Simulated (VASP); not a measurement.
# ZnSbO (P-6m2) in VASP: single point with LDA

Aim: the single point of ZnSbO with LDA.

Program: VASP 6.6.1. These are calculated values, not measurements. Logs are shortened: lines on timing, memory, paths and dates and some standing lists are left out, and cuts for length are marked.

## (1) The cell of the first run

The structure is hexagonal, space group P-6m2 (No. 187). Conventional cell: a = 3.242 Å, b = 3.242 Å, c = 7.897 Å, α = 90.00°, β = 90.00°, γ = 120.00°. Zn (site symmetry -6m2) has 3 O at 1.87 Å within 2.5 Å. Within 4.4 Å of Sb (site symmetry -6m2) lie 6 Sb at 3.24 Å and 6 O at 4.37 Å and 6 Zn at 4.37 Å. O (site symmetry -6m2) has 3 Zn at 1.87 Å within 2.5 Å.

## (2) Single point, LDA

INCAR

```
SYSTEM = ZnSbO
ALGO = Normal
EDIFF = 1E-6
ENCUT = 600
GGA = CA
GGA_COMPAT = .False.
ISIF = 2
ISMEAR = 0
LASPH = .True.
LCHARG = .True.
LELF = .True.
LREAL = .False.
LVHAR = .True.
LWAVE = .False.
NBANDS = 18
NELM = 120
PREC = Accurate
SIGMA = 0.1
```

KPOINTS

```
k-points
0
Gamma
  18 18 6
  0 0 0
```

POSCAR

```
ZnSbO
1.0
    3.2421751373      0.0000000000      0.0000000000
   -1.6210875687      2.8078060324      0.0000000000
    0.0000000000      0.0000000000      7.8965256997
Zn Sb O
1 1 1
Direct
    0.0000000000      0.0000000000      0.0000000000
    0.6666666667      0.3333333333      0.5000000000
    0.3333333333      0.6666666667      0.0000000000
```

Potentials or basis: VASP PAW LDA potentials, release 64 (Zn, Sb, O).

Command:

```bash
cat potpaw_LDA.64/Zn/POTCAR potpaw_LDA.64/Sb/POTCAR potpaw_LDA.64/O/POTCAR > POTCAR
mpirun -np 1 vasp_std > vasp.out
```

OUTCAR:

```text
SYSTEM = ZnSbO
   EDIFF = 1E-6
   ENCUT = 600
   GGA = CA
   ISIF = 2
   ISMEAR = 0
   LASPH = .True.
   LREAL = .False.
   NELM = 120
   PREC = Accurate

 ion  position               nearest neighbor table
   1  0.000  0.000  0.000-   3 1.87   3 1.87   3 1.87
   2  0.667  0.333  0.500-
   3  0.333  0.667  0.000-   1 1.87   1 1.87   1 1.87

  LATTYP: Found a hexagonal cell.
 ALAT       =     3.2421751373
 C/A-ratio  =     2.4355642016

  Lattice vectors:

 A1 = (   3.2421751373,   0.0000000000,   0.0000000000)
 A2 = (  -1.6210875687,   2.8078060324,   0.0000000000)
 A3 = (   0.0000000000,   0.0000000000,   7.8965256997)

Analysis of symmetry for initial positions (statically):
=====================================================================
 Subroutine PRICEL returns:
 Original cell was already a primitive cell.

 Routine SETGRP: Setting up the symmetry group for a
 hexagonal supercell.

 Subroutine GETGRP returns: Found 12 space group operations
 (whereof 12 operations were pure point group operations)
 out of a pool of 24 trial point group operations.

The static configuration has the point symmetry D_3h.

Analysis of symmetry for dynamics (positions and initial velocities):
=====================================================================
 Subroutine PRICEL returns:
 Original cell was already a primitive cell.

 Routine SETGRP: Setting up the symmetry group for a
 hexagonal supercell.

 Subroutine GETGRP returns: Found 12 space group operations
 (whereof 12 operations were pure point group operations)
 out of a pool of 24 trial point group operations.

The dynamic configuration has the point symmetry D_3h.

 Subroutine INISYM returns: Found 12 space group operations
 (whereof 12 operations are pure point group operations),
 and found     1 'primitive' translations

----------------------------------------------------------------------------------------

                                     Primitive cell

  volume of cell :      71.8852

  direct lattice vectors                    reciprocal lattice vectors
     3.242175137  0.000000000  0.000000000     0.308434911  0.178074979  0.000000000
    -1.621087569  2.807806032  0.000000000     0.000000000  0.356149958  0.000000000
     0.000000000  0.000000000  7.896525700     0.000000000  0.000000000  0.126637972

  length of vectors
     3.242175137  3.242175137  7.896525700     0.356149958  0.356149958  0.126637972

  position of ions in fractional coordinates (direct lattice)
     0.000000000  0.000000000  0.000000000
     0.666666667  0.333333333  0.500000000
     0.333333333  0.666666667  0.000000000

  ion indices of the primitive-cell ions
   primitive index   ion index
                 1           1
                 2           2
                 3           3

----------------------------------------------------------------------------------------

 KPOINTS: k-points

Automatic generation of k-mesh.
 Grid dimensions read from file:
 generate k-points for:   18   18    6

 Generating k-lattice:

  Cartesian coordinates                     Fractional coordinates (reciprocal lattice)
     0.017135273  0.009893054  0.000000000     0.055555556  0.000000000  0.000000000
     0.000000000  0.019786109  0.000000000     0.000000000  0.055555556  0.000000000
     0.000000000  0.000000000  0.021106329     0.000000000  0.000000000  0.166666667

  Length of vectors
     0.019786109  0.019786109  0.021106329

  Shift w.r.t. Gamma in fractional coordinates (k-lattice)
     0.000000000  0.000000000  0.000000000

 Subroutine IBZKPT returns following result:
 ===========================================

 Found    148 irreducible k-points:

 Following reciprocal coordinates:
            Coordinates               Weight
  0.000000  0.000000  0.000000      1.000000
  0.055556  0.000000  0.000000      6.000000
  0.111111  0.000000  0.000000      6.000000
  0.166667  0.000000  0.000000      6.000000
  0.222222  0.000000  0.000000      6.000000
  0.277778  0.000000  0.000000      6.000000
[... 16 lines left out ...]
  0.333333  0.111111  0.000000     12.000000
  0.388889  0.111111  0.000000     12.000000
 [... further k-points ...]
   k-points           NKPTS =    148   k-points in BZ     NKDIM =    148   number of bands    NBANDS=     18
   number of dos      NEDOS =    301   number of ions     NIONS =      3
   total plane-waves  NPLWV =  50176
   dimension x,y,z NGX =    28 NGY =   28 NGZ =   64
   dimension x,y,z NGXF=    56 NGYF=   56 NGZF=  128
   ions per type =               1   1   1
   NGX,Y,Z   is equivalent  to a cutoff of  14.36, 14.36, 13.47 a.u.
   NGXF,Y,Z  is equivalent  to a cutoff of  28.71, 28.71, 26.95 a.u.
 SYSTEM =  ZnSbO
   PREC   = accura    normal or accurate (medium, high low for compatibility)
   ISTART =      0    job   : 0-new  1-cont  2-samecut
   ICHARG =      2    charge: 1-file 2-atom 10-const
   ISPIN  =      1    spin polarized calculation?
   LNONCOLLINEAR =      F non collinear calculations
   LSORBIT =      F    spin-orbit coupling
   LASPH  =      T    aspherical Exc in radial PAW
   ENCUT  =  600.0 eV  44.10 Ry    6.64 a.u.   6.48  6.48 15.77*2*pi/ulx,y,z
   NELM   =    120;   NELMIN=  2; NELMDL= -5     # of ELM steps
   EDIFF  = 0.1E-05   stopping-criterion for ELM
   LREAL  =      F    real-space projection
   EDIFFG = 0.1E-04   stopping-criterion for IOM
   NSW    =      0    number of steps for IOM
   IBRION =     -1    ionic relax: 0-MD 1-quasi-New 2-CG
   NFREE  =      0    steps in history (QN), initial steepest desc. (CG)
   ISIF   =      2    stress and relaxation
   ISYM   =      2    0-nonsym 1-usesym 2-fastsym
   POTIM  = 0.5000    time-step for ionic-motion
   TEBEG  =    0.0;   TEEND  =   0.0 temperature during run
   PSTRESS=    0.0 pullay stress
   NELECT =      23.0000    total number of electrons
   NUPDOWN=      -1.0000    fix difference up-down
   EMIN   =  10.00;   EMAX   =-10.00  energy-range for DOS
   EFERMI =   0.00;   METHOD = LEGACY
   ISMEAR =     0;   SIGMA  =   0.10  broadening in eV -4-tet -1-fermi 0-gaus
   EFERMI_NEDOS =   21; number of points for ismear=-14 and -15
   IALGO  =     38    algorithm
   IMIX   =      4    mixing-type and parameters
     AMIX     =   0.40;   BMIX     =  1.00
     AMIX_MAG =   1.60;   BMIX_MAG =  1.00
  volume/ion in A,a.u.               =      23.96       161.70
  Fermi-wavevector in a.u.,A,eV,Ry     =   1.119707  2.115939 17.058207  1.253743
  Thomas-Fermi vector in A             =   2.256348
   LORBIT       =      0    0 simple, 1 ext, 2 COOP (PROOUT), +10 PAW based schemes
   GGA     = CA    functional components
   LHFCALC =     F    Hartree Fock is set to
   AEXX    =    0.0000 exact exchange contribution
   IVDW    =     0    specifies the selected vdW correction
   LEPSILON=     F    determine dielectric tensor
   LRPA    =     F    only Hartree local field effects (RPA)
 non-spin polarized calculation
 Gauss-broadening in eV      SIGMA  =   0.10
  energy-cutoff  :      600.00
  volume of cell :       71.89
 maximum number of plane-waves:      2431
 NGX is ok and might be reduce to    28

 number of electron      23.0000002 magnetization

 Free energy of the ion-electron system (eV)
  ---------------------------------------------------
  ext. energy  EPLUGINS =         0.00000000
  ---------------------------------------------------
  free energy    TOTEN  =       -13.93661831 eV

  energy without entropy =      -13.93130586  energy(sigma->0) =      -13.93396209

 E-fermi :   2.0663     XC(G=0):  -9.0531

 val. band max:        2.0574055497   @ k =   0.3333   0.1111   0.0000
 cond. band min:       2.1397027817   @ k =   0.3889   0.0556   0.5000
 fundamental gap:      0.0822972321
 Fermi energy:         2.0662640200

 k-point     1 :       0.0000    0.0000    0.0000
  band No.  band energies     occupation
      1     -15.8409      2.00000
      2      -9.2569      2.00000
      3      -4.8213      2.00000
      4      -4.8213      2.00000
      5      -3.3278      2.00000
      6      -3.2884      2.00000
[... 10 lines left out ...]
     17      12.9692      0.00000
     18      12.9693      0.00000

 k-point     2 :       0.0556    0.0000    0.0000
  band No.  band energies     occupation
      1     -15.8250      2.00000
      2      -9.1990      2.00000
      3      -4.8292      2.00000
      4      -4.7991      2.00000
      5      -3.3234      2.00000
      6      -3.3202      2.00000
[... 10 lines left out ...]
     17      12.3025      0.00000
     18      13.1944      0.00000

 k-point     3 :       0.1111    0.0000    0.0000
  band No.  band energies     occupation
      1     -15.7788      2.00000
      2      -9.0259      2.00000
      3      -4.8491      2.00000
      4      -4.7340      2.00000
      5      -3.4013      2.00000
      6      -3.3109      2.00000
[... 10 lines left out ...]
     17      11.5144      0.00000
     18      13.6841      0.00000

 k-point     4 :       0.1667    0.0000    0.0000
  band No.  band energies     occupation
      1     -15.7074      2.00000
      2      -8.7386      2.00000
      3      -4.8698      2.00000
      4      -4.6290      2.00000
      5      -3.5043      2.00000
      6      -3.2998      2.00000
[... 375 lines left out ...]
      4      -4.0921      2.00000
      5      -3.7828      2.00000
      6      -3.3414      2.00000
[... 10 lines left out ...]
     17      10.3137      0.00000
     18      11.1355      0.00000

 k-point    23 :       0.3333    0.1111    0.0000
  band No.  band energies     occupation
      1     -15.3340      2.00000
      2      -6.4481      2.00000
      3      -4.6825      2.00000
      4      -3.9291      2.00000
      5      -3.8309      2.00000
      6      -3.3509      2.00000
[... 10 lines left out ...]
     17       9.8503      0.00000
     18      11.0033      0.00000

 k-point    24 :       0.3889    0.1111    0.0000
  band No.  band energies     occupation
      1     -15.2867      2.00000
      2      -5.8672      2.00000
      3      -4.5952      2.00000
      4      -3.8602      2.00000
      5      -3.8086      2.00000
      6      -3.3571      2.00000
[... 10 lines left out ...]
     17       9.3170      0.00000
     18      10.8678      0.00000

 [... further k-points ...]

------------------------ aborting loop because EDIFF is reached ----------------------------------------

  FORCE on cell =-STRESS in cart. coord.  units (eV):
  Direction    XX          YY          ZZ          XY          YZ          ZX
  --------------------------------------------------------------------------------------
  -------------------------------------------------------------------------------------
  Total       -2.7026040     -2.7026040     -0.7446638      0.0000000     -0.0000000      0.0000000
  in kB      -60.2356176    -60.2356176    -16.5970611      0.0000000     -0.0000000      0.0000000
  external PRESSURE =     -45.6894321 kB  Pullay stress =       0.0000000 kB

 VOLUME and BASIS-vectors are now :
 -----------------------------------------------------------------------------
  energy-cutoff  :      600.00
  volume of cell :       71.89
      direct lattice vectors                 reciprocal lattice vectors
     3.242175137  0.000000000  0.000000000     0.308434911  0.178074979  0.000000000
    -1.621087569  2.807806032  0.000000000     0.000000000  0.356149958  0.000000000
     0.000000000  0.000000000  7.896525700     0.000000000  0.000000000  0.126637972

 POSITION                                       TOTAL-FORCE (eV/Angst)
 -----------------------------------------------------------------------------------
      0.00000      0.00000      0.00000        -0.000000     -0.000000      0.000000
      1.62109      0.93594      3.94826        -0.000000      0.000000      0.000000
     -0.00000      1.87187      0.00000         0.000000     -0.000000      0.000000
 -----------------------------------------------------------------------------------
    total drift:                                0.000004     -0.000002     -0.000000

  FREE ENERGIE OF THE ION-ELECTRON SYSTEM (eV)
  ---------------------------------------------------
  free  energy   TOTEN  =       -13.9366183118 eV

  energy  without entropy=      -13.9313058647  energy(sigma->0) =      -13.93396209
```

It took 3.2 min on 1 thread of Intel Xeon (Emerald Rapids), shared host; peak memory 0.38 GiB.

Results:

| Item | Value |
| --- | --- |
| Free energy | -13.9366 eV |
| Pressure | -4.6 GPa |
| Band gap on the k mesh | zero (an odd number of electrons rules out a gap without spin polarisation) |

Caveat: the cell stands under tension; spin-orbit coupling is left out, which moves the levels of the heavy elements; an odd number of electrons without spin polarisation forces a metal; a magnetic or distorted state may lie lower.

The gap in the log of VASP goes by the Fermi energy; the results here count the filled bands.